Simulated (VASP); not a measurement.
# TiC (Fm-3m) in VASP: further runs, part 2 of 2

VASP 6.6.1. The steps go on from the part before.

## Step 4: Elastic constants, PBEsol

Contents of INCAR:

```
PREC = Accurate ; ENCUT = 600
EDIFF = 1E-8 ; ISMEAR = -1
SIGMA = 0.025 ; LREAL = False
LASPH = True ; NELM = 100
ALGO = Normal ; ISIF = 3
LWAVE = False ; LCHARG = True
GGA = PS ; IBRION = 6
NFREE = 2 ; POTIM = 0.015
NSW = 1
```

Contents of KPOINTS:

```
Automatic mesh
0
Gamma
  9 9 9
```

Contents of POSCAR:

```
TiC
1.0
    0.0000000000      2.1657188437      2.1657188437
    2.1657188437      0.0000000000      2.1657188437
    2.1657188437      2.1657188437      0.0000000000
Ti C
1 1
Direct
    0.0000000000      0.0000000000      0.0000000000
    0.5000000000      0.5000000000      0.5000000000
```

Potentials or basis: VASP PAW PBE potentials, release 64 (Ti_sv, C).

Command:

```
$ cat potpaw_PBE.64/Ti_sv/POTCAR potpaw_PBE.64/C/POTCAR > POTCAR
$ mpirun -np 1 vasp_std > vasp.out
```

OUTCAR:

```text
PREC = Accurate
   ENCUT = 600
   EDIFF = 1E-8
   ISMEAR = -1
   LREAL = False
   LASPH = True
   NELM = 100
   ISIF = 3
   GGA = PS
   IBRION = 6
   NFREE = 2
   POTIM = 0.015
   NSW = 1

 ion  position               nearest neighbor table
   1  0.000  0.000  0.000-   2 2.17   2 2.17   2 2.17   2 2.17   2 2.17   2 2.17
   2  0.500  0.500  0.500-   1 2.17   1 2.17   1 2.17   1 2.17   1 2.17   1 2.17

  LATTYP: Found a face centered cubic cell.
 ALAT       =     4.3314376874

  Lattice vectors:

 A1 = (   0.0000000000,   2.1657188437,   2.1657188437)
 A2 = (   2.1657188437,   0.0000000000,   2.1657188437)
 A3 = (   2.1657188437,   2.1657188437,   0.0000000000)

Analysis of symmetry for initial positions (statically):
=====================================================================
 Subroutine PRICEL returns:
 Original cell was already a primitive cell.

 Routine SETGRP: Setting up the symmetry group for a
 face centered cubic supercell.

 Subroutine GETGRP returns: Found 48 space group operations
[... 9 lines left out ...]

 Routine SETGRP: Setting up the symmetry group for a
 face centered cubic supercell.

 Subroutine GETGRP returns: Found 48 space group operations
[... 11 lines left out ...]
                                     Primitive cell

  volume of cell :      20.3159

  direct lattice vectors                    reciprocal lattice vectors
     0.000000000  2.165718844  2.165718844    -0.230870227  0.230870227  0.230870227
     2.165718844  0.000000000  2.165718844     0.230870227 -0.230870227  0.230870227
     2.165718844  2.165718844  0.000000000     0.230870227  0.230870227 -0.230870227

  length of vectors
     3.062788961  3.062788961  3.062788961     0.399878962  0.399878962  0.399878962

  position of ions in fractional coordinates (direct lattice)
[... 8 lines left out ...]
----------------------------------------------------------------------------------------

 KPOINTS: Automatic mesh

Automatic generation of k-mesh.
 Grid dimensions read from file:
 generate k-points for:    9    9    9

 Generating k-lattice:

  Cartesian coordinates                     Fractional coordinates (reciprocal lattice)
    -0.025652247  0.025652247  0.025652247     0.111111111  0.000000000  0.000000000
     0.025652247 -0.025652247  0.025652247     0.000000000  0.111111111  0.000000000
     0.025652247  0.025652247 -0.025652247     0.000000000  0.000000000  0.111111111

  Length of vectors
     0.044430996  0.044430996  0.044430996

  Shift w.r.t. Gamma in fractional coordinates (k-lattice)
     0.000000000  0.000000000  0.000000000

 Subroutine IBZKPT returns following result:
 ===========================================

 Found     35 irreducible k-points:

 Following reciprocal coordinates:
            Coordinates               Weight
  0.000000  0.000000  0.000000      1.000000
  0.111111  0.000000  0.000000      8.000000
  0.222222  0.000000  0.000000      8.000000
[... 268 lines left out ...]
--------------------------------------- Ionic step       17  -------------------------------------------

 number of electron      16.0000000 magnetization

 Free energy of the ion-electron system (eV)
  ---------------------------------------------------
  ext. energy  EPLUGINS =         0.00000000
  ---------------------------------------------------
  free energy    TOTEN  =       -19.78964532 eV

  energy without entropy =      -19.78890121  energy(sigma->0) =      -19.78927326

 E-fermi :   9.2660     XC(G=0): -12.8597

 val. band max:        9.2327294283   @ k =   0.4444   0.4444   0.0000
 cond. band min:       9.3555966763   @ k =   0.1111   0.1111   0.0000
 fundamental gap:      0.1228672480
 Fermi energy:         9.2660360876

 k-point     1 :       0.0000    0.0000    0.0000
  band No.  band energies     occupation
      1     -47.0321      2.00000
      2     -23.1591      2.00000
      3     -23.1591      2.00000
      4     -23.1591      2.00000
      5      -3.0631      2.00000
      6       9.9547      0.00000
      7       9.9547      0.00000
      8       9.9628      0.00000
      9      11.0178      0.00000
     10      11.0178      0.00000
     11      11.0249      0.00000
     12      11.1335      0.00000
[... 331 lines left out ...]
 k-point    24 :       0.4444    0.4444    0.0000
  band No.  band energies     occupation
      1     -46.9354      2.00000
      2     -23.5919      2.00000
      3     -23.3257      2.00000
      4     -23.3257      2.00000
      5      -0.7655      2.00000
      6       5.7437      2.00000
      7       7.6785      2.00000
      8       9.2243      1.68349
      9       9.2327      1.58243
     10      12.0020      0.00000
     11      12.8948      0.00000
     12      12.8952      0.00000

 [... further k-points ...]
[... 5 lines left out ...]
  --------------------------------------------------------------------------------------
  -------------------------------------------------------------------------------------
  Total       -0.8176979     -0.8246126     -0.8246126      0.0000000      0.0000000      0.0000000
  in kB      -64.4862648    -65.0315834    -65.0315834      0.0000000      0.0000000      0.0000000
  external PRESSURE =     -64.8498106 kB  Pullay stress =       0.0000000 kB
[... 17 lines left out ...]
  FREE ENERGIE OF THE ION-ELECTRON SYSTEM (eV)
  ---------------------------------------------------
  free  energy   TOTEN  =       -19.7896453199 eV

  energy  without entropy=      -19.7889012073  energy(sigma->0) =      -19.78927326

 INTERNAL STRAIN TENSORS FROM STRAINED CELLS
 ============================================

 INTERNAL STRAIN TENSOR FOR ION    1 for displacements in x,y,z  (eV/Angst):
          X           Y           Z          XY          YZ          ZX
  --------------------------------------------------------------------------------
  x    -0.00000     0.00000     0.00000    -0.00000    -0.00000    -0.00000
  y    -0.00000    -0.00000     0.00000    -0.00000    -0.00000     0.00000
  z     0.00000    -0.00000    -0.00000    -0.00000     0.00000    -0.00000

 INTERNAL STRAIN TENSORS FROM DISPLACED ATOMS
 ============================================

 INTERNAL STRAIN TENSOR FOR ION    1 for displacements in x,y,z  (eV/Angst):
          X           Y           Z          XY          YZ          ZX
  --------------------------------------------------------------------------------
  x     0.00000     0.00000     0.00000     0.00000     0.00000     0.00000
  y     0.00000     0.00000     0.00000     0.00000     0.00000     0.00000
  z     0.00000     0.00000     0.00000     0.00000     0.00000     0.00000

 INTERNAL STRAIN TENSOR FOR ION    2 for displacements in x,y,z  (eV/Angst):
          X           Y           Z          XY          YZ          ZX
  --------------------------------------------------------------------------------
  x     0.00000     0.00000     0.00000     0.00000     0.00000     0.00000
  y     0.00000     0.00000     0.00000     0.00000     0.00000     0.00000
  z     0.00000     0.00000     0.00000     0.00000     0.00000     0.00000

 Eigenvectors and eigenvalues of the dynamical matrix
 ----------------------------------------------------

   1 f  =   15.950482 THz   100.219833 2PiTHz  532.050801 cm-1    65.965862 meV
             X         Y         Z           dx          dy          dz
      0.000000  0.000000  0.000000     0.000000    0.000000   -0.447827
      2.165719  2.165719  2.165719     0.000000    0.000000    0.894120
[... 21 lines left out ...]
   6 f/i=    0.000019 THz     0.000119 2PiTHz    0.000634 cm-1     0.000079 meV
             X         Y         Z           dx          dy          dz
      0.000000  0.000000  0.000000    -0.499810   -0.619323    0.407529
      2.165719  2.165719  2.165719    -0.250333   -0.310192    0.204114

--------------------------------------------------------------------------------------------------------

 ELASTIC MODULI CONTR FROM IONIC RELAXATION (kBar)
 Direction    XX          YY          ZZ          XY          YZ          ZX
 --------------------------------------------------------------------------------
 XX           0.0000      0.0000      0.0000      0.0000      0.0000      0.0000
 YY           0.0000      0.0000      0.0000      0.0000      0.0000      0.0000
 ZZ           0.0000      0.0000      0.0000      0.0000      0.0000      0.0000
 XY           0.0000      0.0000      0.0000      0.0000      0.0000      0.0000
 YZ           0.0000      0.0000      0.0000      0.0000      0.0000      0.0000
 ZX           0.0000      0.0000      0.0000      0.0000      0.0000      0.0000
 --------------------------------------------------------------------------------

 TOTAL ELASTIC MODULI (kBar)
 Direction    XX          YY          ZZ          XY          YZ          ZX
 --------------------------------------------------------------------------------
 XX        4972.0903   1192.4847   1192.4847     -0.0000      0.0000     -0.0000
 YY        1192.4847   4972.0903   1192.4847      0.0000      0.0000     -0.0000
 ZZ        1192.4847   1192.4847   4972.0903      0.0000      0.0000      0.0000
 XY          -0.0000      0.0000      0.0000   1672.4249      0.0000     -0.0000
 YZ           0.0000      0.0000      0.0000      0.0000   1672.4249     -0.0000
 ZX          -0.0000     -0.0000      0.0000     -0.0000     -0.0000   1672.4249
 --------------------------------------------------------------------------------
```

It took 3 min on 1 thread of Intel Xeon Platinum 8488C (Sapphire Rapids), shared host; peak memory 0.25 GiB.

Results:

| Quantity | Value |
| --- | --- |
| Elastic constants C11, C12, C44 | 491, 113, 167 GPa |
| Voigt bulk modulus | 239 GPa |
| Highest phonon frequency at Γ, LO-TO splitting left out | 532 cm⁻¹ |

Phonon frequencies in cm⁻¹ (negative: imaginary):
```tsv
q point	frequencies
(0.000, 0.000, 0.000)	0 0 0 532 532 532
```

Elastic tensor in Voigt notation (GPa, in the Cartesian axes of the cell as first typed):
```
491 113 113   0   0   0
113 491 113   0   0   0
113 113 491   0   0   0
  0   0   0 167   0   0
  0   0   0   0 167   0
  0   0   0   0   0 167
```

Clamped-ion elastic tensor (GPa):
```
491 113 113   0   0   0
113 491 113   0   0   0
113 113 491   0   0   0
  0   0   0 167   0   0
  0   0   0   0 167   0
  0   0   0   0   0 167
```

Note on the elastic constants: the cell is under a tension of 6.5 GPa (a pressure of −6.5 GPa), the mean of the first three numbers on OUTCAR's first "in kB" line. That line isn't among those quoted here. VASP's IBRION = 6 tables leave the pressure out of the nine constants of the upper-left block (C11, C12, …, C33). This is a convention, and it matters only for a stressed cell: the moduli and the test of stability need the slopes of stress against strain, which include it. So 6.5 GPa was taken from those nine, and the others, such as C44, are unchanged. That makes C11 491 GPa in place of 497, and the Voigt bulk modulus 239 GPa in place of 245. The table in the OUTCAR excerpt is as VASP printed it.

Caveat: the cell is under stress, which shifts elastic constants; the PAW data sets were made with another functional, which shifts forces and pressure a little.

## Step 5: Elastic constants, PBEsol

Contents of INCAR:

```
SYSTEM = TiC
PREC = Accurate
ENCUT = 600
EDIFF = 1E-8
ISMEAR = -1
SIGMA = 0.05
LREAL = .False.
LASPH = .True.
NELM = 60
ALGO = Normal
ISIF = 3
LWAVE = .False.
LCHARG = .True.
GGA = PS
IBRION = 6
NFREE = 2
POTIM = 0.015
NSW = 1
```

Contents of KPOINTS:

```
Automatic mesh
0
Gamma
  8 8 8
  0 0 0
```

POSCAR is that of step 4.

Command:

```
$ cat potpaw_PBE.64/Ti_sv/POTCAR potpaw_PBE.64/C/POTCAR > POTCAR
$ mpirun -np 1 vasp_std > vasp.out
```

Wall time 5 min (1 thread of AMD EPYC 7R43 (Zen 3), shared host); peak memory 0.18 GiB.

It converged, with:

```yaml
Elastic_constants_C11_C12_C44: 485, 116, 169 GPa
Voigt_bulk_modulus: 239 GPa
Highest_phonon_frequency_at_Γ_LO-TO_splitting_left_out: 525 cm⁻¹
```

Phonon frequencies in cm⁻¹ (negative: imaginary):
| q point | frequencies |
| --- | --- |
| (0.000, 0.000, 0.000) | 0 0 0 525 525 525 |

Elastic tensor in Voigt notation (GPa, in the Cartesian axes of the cell as first typed):
```
485 116 116   0   0   0
116 485 116   0   0   0
116 116 485   0   0   0
  0   0   0 169   0   0
  0   0   0   0 169   0
  0   0   0   0   0 169
```

Clamped-ion elastic tensor (GPa):
```
485 116 116   0   0   0
116 485 116   0   0   0
116 116 485   0   0   0
  0   0   0 169   0   0
  0   0   0   0 169   0
  0   0   0   0   0 169
```

Note on the elastic constants: here the cell is under a tension of 6.5 GPa (a pressure of −6.5 GPa), so 6.5 GPa was taken from the nine constants of the upper-left block (C11, C12, …, C33). That makes C11 485 GPa in place of 491, and the Voigt bulk modulus 239 GPa in place of 245.

Caveat: the cell is under stress, which shifts elastic constants; the PAW data sets were made with another functional, which shifts forces and pressure a little.
